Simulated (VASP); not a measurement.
# H4SO in VASP: a series of runs

The runs below take H4SO through single point, with r2SCAN+D3(BJ).

All numbers are computed with VASP 6.6.1; they aren't measurements. Logs are shortened: lines on timing, memory, paths and dates and some standing lists are left out, and cuts for length are marked.

## Step 1: The cell of the first run

The cell holds a disordered packing, 18 atoms: a = 6.463 Å, b = 6.463 Å, c = 6.463 Å, α = 90.00°, β = 90.00°, γ = 90.00°.

## Step 2: Single point, r2SCAN+D3(BJ)

POSCAR reads:

```
H4SO
1.0
    6.4633040000      0.0000000000      0.0000000000
    0.0000000000      6.4633040000      0.0000000000
    0.0000000000      0.0000000000      6.4633040000
S H O
3 12 3
Direct
    0.1573034473      0.1181748530      0.8085493116
    0.7360322213      0.8280904008      0.6402452987
    0.6530870279      0.0046725328      0.1961071303
    0.2053903081     -0.0276638697      0.6776874490
    0.2677577908     -0.0060804814      0.9325261507
    0.6036695783      0.6532417476      0.6430457240
    0.7996219890      0.7658621659      0.8246556250
    0.5121529175      0.1302584560      0.2844365668
    0.5996932838      0.0464313608     -0.0043476216
    0.4063246909      0.3695323630      0.6343040649
    0.3097022823      0.4785478139      0.4480525750
    0.7834383158      0.3214609741      0.9812164181
    0.8337376673      0.3984804057      0.7581726003
   -0.1648228213      0.5049120388      0.4201720977
   -0.1621616436      0.2765613377      0.3713580546
    0.4465208506      0.4357523644      0.5014463191
    0.7230667163      0.3869228494      0.8668167241
   -0.0741880623      0.3809197277      0.4386456215
```

INCAR.step1 reads:

```
SYSTEM = H4SO
PREC = Accurate
ENCUT = 520
ISMEAR = -1
SIGMA = 0.02
LREAL = Auto
LASPH = .True.
NELM = 80
NBANDS = 39
GGA = PE
ALGO = Normal
EDIFF = 1E-4
LWAVE = .True.
LCHARG = .False.
```

INCAR.step2 reads:

```
SYSTEM = H4SO
PREC = Accurate
ENCUT = 520
EDIFF = 1E-6
ISMEAR = -1
SIGMA = 0.02
LREAL = Auto
LASPH = .True.
NELM = 80
ALGO = Normal
ISIF = 2
LWAVE = .False.
LCHARG = .False.
METAGGA = R2SCAN
LMIXTAU = .True.
IVDW = 12
VDW_S6 = 1.0
VDW_S8 = 0.78981345
VDW_A1 = 0.49484001
VDW_A2 = 5.73083694
NBANDS = 39
ISTART = 1
```

KPOINTS reads:

```
Automatic mesh
0
Gamma
  1 1 1
  0 0 0
```

Potentials or basis: VASP PAW PBE potentials, release 64 (S, H, O).

Command:

```
$ cat potpaw_PBE.64/S/POTCAR potpaw_PBE.64/H/POTCAR potpaw_PBE.64/O/POTCAR > POTCAR
$ cp INCAR.step1 INCAR
$ mpirun -np 1 vasp_gam > vasp.out
$ cp INCAR.step2 INCAR
$ mpirun -np 1 vasp_gam > vasp.out
```

OUTCAR:

```text
SYSTEM = H4SO
   PREC = Accurate
   ENCUT = 520
   EDIFF = 1E-6
   ISMEAR = -1
   LREAL = Auto
   LASPH = .True.
   NELM = 80
   ISIF = 2
   METAGGA = R2SCAN
   IVDW = 12
   ISTART = 1
 IVDW          = 12

 ion  position               nearest neighbor table
   1  0.157  0.118  0.809-   4 1.30   5 1.34
   2  0.736  0.828  0.640-   7 1.32   6 1.42
   3  0.653  0.005  0.196-   8 1.35   9 1.37
   4  0.205  0.972  0.678-   1 1.30
   5  0.268  0.994  0.933-   1 1.34
   6  0.604  0.653  0.643-   2 1.42
   7  0.800  0.766  0.825-   2 1.32
   8  0.512  0.130  0.284-   3 1.35
   9  0.600  0.046  0.996-   3 1.37
  10  0.406  0.370  0.634-  16 0.99
  11  0.310  0.479  0.448-  16 0.99
  12  0.783  0.321  0.981-  17 0.94
  13  0.834  0.398  0.758-  17 1.01
  14  0.835  0.505  0.420-  18 1.00
  15  0.838  0.277  0.371-  18 0.98
  16  0.447  0.436  0.501-  11 0.99  10 0.99
  17  0.723  0.387  0.867-  12 0.94  13 1.01
  18  0.926  0.381  0.439-  15 0.98  14 1.00

  LATTYP: Found a simple cubic cell.
 ALAT       =     6.4633040000

  Lattice vectors:

 A1 = (   6.4633040000,   0.0000000000,   0.0000000000)
 A2 = (   0.0000000000,   6.4633040000,   0.0000000000)
 A3 = (   0.0000000000,   0.0000000000,   6.4633040000)

Analysis of symmetry for initial positions (statically):
=====================================================================
 Subroutine PRICEL returns:
 Original cell was already a primitive cell.

 Routine SETGRP: Setting up the symmetry group for a
 simple cubic supercell.

 Subroutine GETGRP returns: Found  1 space group operations
 (whereof  1 operations were pure point group operations)
 out of a pool of 48 trial point group operations.

The static configuration has the point symmetry C_1 .

Analysis of symmetry for dynamics (positions and initial velocities):
=====================================================================
 Subroutine PRICEL returns:
 Original cell was already a primitive cell.

 Routine SETGRP: Setting up the symmetry group for a
 simple cubic supercell.

 Subroutine GETGRP returns: Found  1 space group operations
 (whereof  1 operations were pure point group operations)
[... 103 lines left out ...]
   ICHARG =      0    charge: 1-file 2-atom 10-const
   ISPIN  =      1    spin polarized calculation?
   LNONCOLLINEAR =      F non collinear calculations
   LSORBIT =      F    spin-orbit coupling
   LASPH  =      T    aspherical Exc in radial PAW
   ENCUT  =  520.0 eV  38.22 Ry    6.18 a.u.  12.02 12.02 12.02*2*pi/ulx,y,z
   NELM   =     80;   NELMIN=  2; NELMDL=  0     # of ELM steps
   EDIFF  = 0.1E-05   stopping-criterion for ELM
   LREAL  =      T    real-space projection
   EDIFFG = 0.1E-04   stopping-criterion for IOM
   NSW    =      0    number of steps for IOM
[... 5 lines left out ...]
   TEBEG  =    0.0;   TEEND  =   0.0 temperature during run
   PSTRESS=    0.0 pullay stress
   NELECT =      48.0000    total number of electrons
   NUPDOWN=      -1.0000    fix difference up-down
   EMIN   =  10.00;   EMAX   =-10.00  energy-range for DOS
   EFERMI =   0.00;   METHOD = LEGACY
   ISMEAR =    -1;   SIGMA  =   0.02  broadening in eV -4-tet -1-fermi 0-gaus
   EFERMI_NEDOS =   21; number of points for ismear=-14 and -15
   IALGO  =     38    algorithm
   IMIX   =      4    mixing-type and parameters
     AMIX     =   0.40;   BMIX     =  1.00
     AMIX_MAG =   1.60;   BMIX_MAG =  1.00
  volume/ion in A,a.u.               =      15.00       101.22
  Fermi-wavevector in a.u.,A,eV,Ry     =   0.920522  1.739534 11.529033  0.847360
  Thomas-Fermi vector in A             =   2.045836
   LORBIT       =      0    0 simple, 1 ext, 2 COOP (PROOUT), +10 PAW based schemes
   METAGGA = R2SCAN    functional components
   LHFCALC =     F    Hartree Fock is set to
   AEXX    =    0.0000 exact exchange contribution
   IVDW    =    12    specifies the selected vdW correction
   LEPSILON=     F    determine dielectric tensor
   LRPA    =     F    only Hartree local field effects (RPA)
 non-spin polarized calculation
  energy-cutoff  :      520.00
  volume of cell :      270.00
 maximum number of plane-waves:      3577
   NGX = 25   NGY = 25   NGZ = 25

 number of electron      47.9999992 magnetization

 Free energy of the ion-electron system (eV)
  ---------------------------------------------------
  ext. energy  EPLUGINS =         0.00000000
  ---------------------------------------------------
  free energy    TOTEN  =       -92.47185455 eV

  energy without entropy =      -92.47185455  energy(sigma->0) =      -92.47185455

 E-fermi :  -2.3166     XC(G=0):  -6.4581

 val. band max:       -2.8642357350   @ k =   0.0000   0.0000   0.0000
 cond. band min:       1.7099544320   @ k =   0.0000   0.0000   0.0000
 fundamental gap:      4.5741901670
 Fermi energy:        -2.3166046379

 k-point     1 :       0.0000    0.0000    0.0000
  band No.  band energies     occupation
      1     -23.1525      2.00000
      2     -22.9585      2.00000
      3     -22.7953      2.00000
      4     -16.3413      2.00000
      5     -15.9547      2.00000
      6     -15.3692      2.00000
[... 28 lines left out ...]
     35       6.1662      0.00000
     36       6.4264      0.00000
 [bands above 36 left out]

------------------------ aborting loop because EDIFF is reached ----------------------------------------

 Edisp (eV)   -0.42032

 E8    (eV) :    -0.0815

  FORCE on cell =-STRESS in cart. coord.  units (eV):
  Direction    XX          YY          ZZ          XY          YZ          ZX
  --------------------------------------------------------------------------------------
  -------------------------------------------------------------------------------------
  Total      -2.53443    -0.69898     0.00455    -0.54004     0.27528     1.76792
  in kB     -15.03928    -4.14776     0.02700    -3.20459     1.63351    10.49082
  external pressure =       -6.39 kB  Pullay stress =        0.00 kB

 VOLUME and BASIS-vectors are now :
 -----------------------------------------------------------------------------
  energy-cutoff  :      520.00
  volume of cell :      270.00
      direct lattice vectors                 reciprocal lattice vectors
     6.463304000  0.000000000  0.000000000     0.154719629  0.000000000  0.000000000
     0.000000000  6.463304000  0.000000000     0.000000000  0.154719629  0.000000000
     0.000000000  0.000000000  6.463304000     0.000000000  0.000000000  0.154719629

 POSITION                                       TOTAL-FORCE (eV/Angst)
 -----------------------------------------------------------------------------------
      1.01670      0.76380      5.22590         0.251508      0.058895      0.743535
      4.75720      5.35220      4.13810        -0.871322     -1.163169      0.010417
      4.22110      0.03020      1.26750        -0.189882      0.002938     -0.500256
      1.32750      6.28450      4.38010        -0.083854     -0.458933     -1.353433
      1.73060      6.42400      6.02720        -0.009907      0.389244      0.687041
      3.90170      4.22210      4.15620         0.605256      1.239251     -0.482844
[... 10 lines left out ...]
      4.67340      2.50080      5.60250         0.270159      1.068769     -2.166261
      5.98380      2.46200      2.83510        -1.208802      0.770111     -0.581165
 -----------------------------------------------------------------------------------
    total drift:                               -0.002388     -0.001311      0.000350

  FREE ENERGIE OF THE ION-ELECTRON SYSTEM (eV)
  ---------------------------------------------------
  free  energy   TOTEN  =       -92.8921775221 eV

  energy  without entropy=      -92.8921775221  energy(sigma->0) =      -92.89217752
```

OUTCAR.step1:

```text
SYSTEM = H4SO
   PREC = Accurate
   ENCUT = 520
   ISMEAR = -1
   LREAL = Auto
   LASPH = .True.
   NELM = 80
[... 286 lines left out ...]
      3.90170      4.22210      4.15620         0.454526      1.049193     -0.462814
[... 10 lines left out ...]
      4.67340      2.50080      5.60250        -0.136065      1.223920     -2.189288
      5.98380      2.46200      2.83510        -0.721022      0.755669     -0.376287
 -----------------------------------------------------------------------------------
    total drift:                                0.004315      0.002211     -0.000490

  FREE ENERGIE OF THE ION-ELECTRON SYSTEM (eV)
  ---------------------------------------------------
  free  energy   TOTEN  =       -76.7711773251 eV

  energy  without entropy=      -76.7711773251  energy(sigma->0) =      -76.77117733
```

It took 52 s on 1 thread of Intel Xeon 6975P-C (Granite Rapids), shared host; peak memory 0.33 GiB.

What came out:

| Property | Result |
| --- | --- |
| Free energy | -92.8922 eV |
| Pressure | -0.6 GPa |
| Largest force | 2.431 eV/Å |
| Dispersion energy per atom | -0.023 eV |

Forces in eV/Å, atoms in the order of the input:
```
S    0.252  0.059  0.744
S   -0.871 -1.163  0.010
S   -0.190  0.003 -0.500
H   -0.084 -0.459 -1.353
H   -0.010  0.389  0.687
H    0.605  1.239 -0.483
H    0.320  0.099  0.473
H   -0.009 -0.016 -0.141
H   -0.008  0.112  0.567
H    0.505  0.166 -0.747
H    0.890 -0.265  0.166
H    0.714 -0.793  1.151
H   -1.130 -0.325  0.953
H    0.972 -0.744  0.386
H    0.560  0.001  0.273
O   -1.578 -0.140  0.562
O    0.270  1.069 -2.166
O   -1.209  0.770 -0.581
```

Levels at points of the mesh, in eV from the Fermi level:
```csv
k point,band 22,band 23,band 24,band 25,band 26,band 27
"(0.00, 0.00, 0.00)",-1.15,-0.86,-0.55,4.03,5.11,5.69
```

Caveat: the k points lie up to 0.97 Å⁻¹ apart, too coarse for converged energies, forces and pressures; the atoms stand as in a frame of molecular dynamics; the PAW data sets were made with another functional, which shifts forces and pressure a little.

## Step 3: Single point, r2SCAN+D3(BJ)

POSCAR reads:

```
H4SO
1.0
    6.4633040000      0.0000000000      0.0000000000
    0.0000000000      6.4633040000      0.0000000000
    0.0000000000      0.0000000000      6.4633040000
S H O
3 12 3
Direct
    0.1461017461      0.1053485957      0.8085957275
    0.7411689130      0.8264967886      0.6446702801
    0.6623547337      0.0211811173      0.1868548965
    0.2311201825     -0.0175142621      0.6692088133
    0.2544828465      0.0013924767      0.9693958384
    0.6116221672      0.6721949022      0.6050465830
    0.7589152545      0.7728400211      0.8406691067
    0.5401881143      0.1335385122      0.3089596281
    0.5609205447      0.1005987031      0.0144508134
    0.4751130382      0.3627865872      0.6106783775
    0.3105996562      0.4270107054      0.4519205657
    0.7642840256      0.2833690014      0.9453988239
    0.7918395916      0.3802544333      0.7345159689
   -0.1537603678      0.5022199172      0.4153912612
   -0.1617593726      0.2876702071      0.3324770118
    0.4471087852      0.4487488133      0.4900434824
    0.7044694169      0.3885009896      0.8592509342
   -0.0832236887      0.3822657885      0.4285424297
```

INCAR.step1 reads:

```
SYSTEM = H4SO
PREC = Accurate ; ENCUT = 520
ISMEAR = -1 ; SIGMA = 0.02
LREAL = Auto ; LASPH = .True.
NELM = 100 ; NBANDS = 39
GGA = PE ; ALGO = Normal
EDIFF = 1E-4 ; LWAVE = .True.
LCHARG = .False.
```

INCAR.step2 reads:

```
SYSTEM = H4SO
PREC = Accurate ; ENCUT = 520
EDIFF = 1E-6 ; ISMEAR = -1
SIGMA = 0.02 ; LREAL = Auto
LASPH = .True. ; NELM = 100
ALGO = Normal ; ISIF = 2
LWAVE = .False. ; LCHARG = .True.
METAGGA = R2SCAN ; LMIXTAU = .True.
IVDW = 12 ; VDW_S6 = 1.0
VDW_S8 = 0.78981345 ; VDW_A1 = 0.49484001
VDW_A2 = 5.73083694 ; LELF = .True.
LVHAR = .True. ; NBANDS = 39
ISTART = 1
```

KPOINTS reads:

```
regular mesh
0
Gamma
  1 1 1
  0 0 0
```

Potentials or basis: VASP PAW PBE potentials, release 64 (S, H, O).

Command:

```
$ cat potpaw_PBE.64/S/POTCAR potpaw_PBE.64/H/POTCAR potpaw_PBE.64/O/POTCAR > POTCAR
$ cp INCAR.step1 INCAR
$ mpirun -np 1 vasp_gam > vasp.out
$ cp INCAR.step2 INCAR
$ mpirun -np 1 vasp_gam > vasp.out
```

Run time: 69 s. Hardware: 1 thread of Intel Xeon 8481C, shared host; peak memory 0.33 GiB.

The run converged. Its results:

- Free energy: -92.8971 eV
- Pressure: 0.8 GPa
- Largest force: 4.601 eV/Å
- Dispersion energy per atom: -0.023 eV

Forces in eV/Å, atoms in the order of the input:
```
S    0.835 -0.421  1.747
S    0.276  0.794 -0.550
S   -0.577  0.078 -0.957
H    0.190 -0.389 -0.418
H   -0.906  0.789 -1.200
H   -0.540 -0.184 -0.150
H    0.182 -0.218  0.555
H   -0.158  0.135  0.329
H    0.445 -0.531  0.708
H   -0.240  0.198  0.001
H   -2.252 -0.292 -0.418
H    0.091 -0.119  0.299
H   -0.240  0.175  0.293
H   -1.846  3.741 -0.248
H    0.944  0.657  0.948
O    2.184 -0.080  0.546
O    0.335  0.044 -0.881
O    1.278 -4.379 -0.605
```

Stress tensor (GPa, compression positive):
```
 1.15  0.11 -0.60
 0.11  2.44  0.22
-0.60  0.22 -1.19
```

Levels at points of the mesh, in eV from the Fermi level:
| k point | band 22 | band 23 | band 24 | band 25 | band 26 | band 27 |
| --- | --- | --- | --- | --- | --- | --- |
| (0.00, 0.00, 0.00) | -1.46 | -0.87 | -0.50 | 4.07 | 4.94 | 5.54 |

Caveat: the k points lie up to 0.97 Å⁻¹ apart, too coarse for converged energies, forces and pressures; the atoms stand as in a frame of molecular dynamics; the PAW data sets were made with another functional, which shifts forces and pressure a little.

## Step 4: Single point, r2SCAN+D3(BJ)

POSCAR reads:

```
H4SO
1.0
    6.4633040000      0.0000000000      0.0000000000
    0.0000000000      6.4633040000      0.0000000000
    0.0000000000      0.0000000000      6.4633040000
S H O
3 12 3
Direct
    0.1704700877      0.1227390821      0.8237427792
    0.7572752264      0.8529538453      0.6445310324
    0.6116531112     -0.0032491122      0.2066125932
    0.0513669170      0.1558181388      0.6646600562
    0.2696917861     -0.0483653562      0.7465376841
    0.6115138635      0.7106272581      0.6074911531
    0.7582963760      0.7723913342      0.8344957935
    0.5400798106      0.1718625644      0.2915846137
    0.6058201811      0.0760756418      0.0125322900
    0.4042514479      0.3233021377      0.6293839807
    0.3098570019      0.4251540698      0.4474336964
    0.8033816760      0.3055557962      0.9483849127
    0.7482241281      0.4027506675      0.7422055345
   -0.0482415805      0.4772326971      0.3815540782
   -0.1477727181      0.2614761738      0.3220024928
    0.4337100653      0.4203268174      0.5242210486
    0.7097144123      0.4028125553      0.8844392899
   -0.0466015524      0.3329566426      0.4107496723
```

INCAR.step1 reads:

```
SYSTEM = H4SO
PREC = Accurate
ENCUT = 520
ISMEAR = -1
SIGMA = 0.02
LREAL = Auto
LASPH = .True.
NELM = 60
NBANDS = 39
GGA = PE
ALGO = Normal
EDIFF = 1E-4
LWAVE = .True.
LCHARG = .False.
```

INCAR.step2 reads:

```
SYSTEM = H4SO
PREC = Accurate
ENCUT = 520
EDIFF = 1E-6
ISMEAR = -1
SIGMA = 0.02
LREAL = Auto
LASPH = .True.
NELM = 60
ALGO = Normal
ISIF = 2
LWAVE = .False.
LCHARG = .False.
METAGGA = R2SCAN
LMIXTAU = .True.
IVDW = 12
VDW_S6 = 1.0
VDW_S8 = 0.78981345
VDW_A1 = 0.49484001
VDW_A2 = 5.73083694
NBANDS = 39
ISTART = 1
```

KPOINTS is that of step 3.

Command:

```
$ cat potpaw_PBE.64/S/POTCAR potpaw_PBE.64/H/POTCAR potpaw_PBE.64/O/POTCAR > POTCAR
$ cp INCAR.step1 INCAR
$ mpirun -np 1 vasp_gam > vasp.out
$ cp INCAR.step2 INCAR
$ mpirun -np 1 vasp_gam > vasp.out
```

Run time: 83 s. Hardware: 1 thread of Intel Xeon 8481C, shared host; peak memory 0.33 GiB.

It converged, with:

| Item | Value |
| --- | --- |
| Free energy | -93.0882 eV |
| Pressure | 0.9 GPa |
| Largest force | 1.811 eV/Å |
| Dispersion energy per atom | -0.023 eV |

Forces on the atoms (eV/Å):
```
S    1.175 -0.714  1.179
S   -0.132 -0.300  0.096
S    0.018  0.147 -0.524
H   -0.491  0.058 -1.090
H   -0.500  0.560  0.119
H   -0.252 -0.059 -0.526
H    0.408  0.143  0.419
H   -0.169  0.114  0.131
H   -0.206 -0.129  0.253
H   -0.273 -0.888  1.275
H   -1.061  0.070 -0.737
H    0.064  0.022  0.004
H    0.203  0.014 -0.944
H   -0.388  0.690 -0.286
H    0.465  0.417  0.371
O    1.368  0.929 -0.641
O   -0.122 -0.067  0.920
O   -0.107 -1.006 -0.019
```

Stress tensor (GPa, compression positive):
```
 0.68  0.22  1.06
 0.22  0.27 -1.19
 1.06 -1.19  1.69
```

Levels at points of the mesh, in eV from the Fermi level:
```csv
k point,band 21,band 22,band 23,band 24,band 25,band 26,band 27,band 28
"(0.00, 0.00, 0.00)",-1.70,-0.89,-0.69,-0.55,4.20,5.64,5.81,6.19
```

Caveat: the k points lie up to 0.97 Å⁻¹ apart, too coarse for converged energies, forces and pressures; the PAW data sets were made with another functional, which shifts forces and pressure a little.

## Step 5: Overview

```tsv
cell	pressure (GPa)	largest force (eV/Å)
as given, atomic positions A	-0.6	2.43
as given, atomic positions B	0.8	4.60
as given, atomic positions C	0.9	1.81
```

Alike in all rows: task single point; level r2SCAN+D3(BJ); potentials or basis VASP PAW PBE potentials, release 64 (S, H, O); no spin polarisation; k mesh 1 × 1 × 1; cutoff (eV) 520; smearing fermi-dirac 0.02 eV.

Caveats: all runs use coarse meshes; the PAW data sets were made with another functional, which shifts forces and pressure a little; the atoms stand as in a frame of molecular dynamics (at least some runs).

Total energies depend on the potentials used, so only differences within one code and one set of settings carry meaning.
